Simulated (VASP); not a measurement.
Write the native input for VASP 6.6.1 that does the following.

| Property | Result |
| --- | --- |
| Task | single point |
| Functional | r2SCAN |
| Potentials or basis | VASP PAW PBE potentials, release 64 (K_sv) |
| Cutoff | 550 eV |
| k mesh | 9 × 9 × 9 |
| Occupations | gaussian, width 0.05 eV |
| Spin | no spin polarisation |
| Dipole correction | no |
| Further INCAR settings | ALGO = Normal; EDIFF = 1e-06; NBANDS = 10 |

The system is K.

```
CELL_PARAMETERS angstrom
0.00000 2.21839 2.21839
2.21839 0.00000 2.21839
2.21839 2.21839 0.00000
ATOMIC_POSITIONS crystal
K 0.00000 0.00000 0.00000
```

This isn't the form of K at room conditions, which is bcc.

The input as run:

POSCAR

```
K
1.0
    0.0000000000      2.2183884095      2.2183884095
    2.2183884095      0.0000000000      2.2183884095
    2.2183884095      2.2183884095      0.0000000000
K
1
Direct
    0.0000000000      0.0000000000      0.0000000000
```

INCAR.step1

```
SYSTEM = K
PREC     = Accurate       ! precision mode
ENCUT    = 550            ! plane-wave cutoff, eV
ISMEAR   = 0              ! smearing method
SIGMA    = 0.05           ! smearing width, eV
LREAL    = .False.        ! projectors in reciprocal space
LASPH    = .True.         ! aspherical terms in the spheres
NELM     = 120            ! most SCF steps
NBANDS   = 10             ! bands
GGA      = PE             ! functional
ALGO     = Normal         ! electronic algorithm
EDIFF    = 1E-5           ! SCF threshold, eV
LWAVE    = .True.         ! write WAVECAR
LCHARG   = .False.        ! write CHGCAR
GGA_COMPAT= .False.
```

INCAR.step2

```
SYSTEM = K
PREC     = Accurate       ! precision mode
ENCUT    = 550            ! plane-wave cutoff, eV
EDIFF    = 1E-6           ! SCF threshold, eV
ISMEAR   = 0              ! smearing method
SIGMA    = 0.05           ! smearing width, eV
LREAL    = .False.        ! projectors in reciprocal space
LASPH    = .True.         ! aspherical terms in the spheres
NELM     = 120            ! most SCF steps
ALGO     = Normal         ! electronic algorithm
ISIF     = 2              ! what is computed and relaxed
LWAVE    = .False.        ! write WAVECAR
LCHARG   = .False.        ! write CHGCAR
METAGGA  = R2SCAN         ! meta-GGA
LMIXTAU  = .True.       
NBANDS   = 10             ! bands
ISTART   = 1            
GGA_COMPAT= .False.
```

KPOINTS

```
Automatic mesh
0
Gamma
  9 9 9
  0 0 0
```

Potentials or basis: VASP PAW PBE potentials, release 64 (K_sv).

Launch:

```sh
$ cat potpaw_PBE.64/K_sv/POTCAR > POTCAR
$ cp INCAR.step1 INCAR
$ mpirun -np 1 vasp_std > vasp.out
$ cp INCAR.step2 INCAR
$ mpirun -np 1 vasp_std > vasp.out
```

Results of the run:

```json
{
  "Pressure": "30.2 GPa",
  "Band gap on the k mesh": "zero (an odd number of electrons rules out a gap without spin polarisation)"
}
```

Caveat: the cell stands under pressure; the PAW data sets were made with another functional, which shifts forces and pressure a little.

Run time: 24 s on 1 thread of Intel Xeon 8481C, with other jobs on the host, peak memory 0.14 GiB.
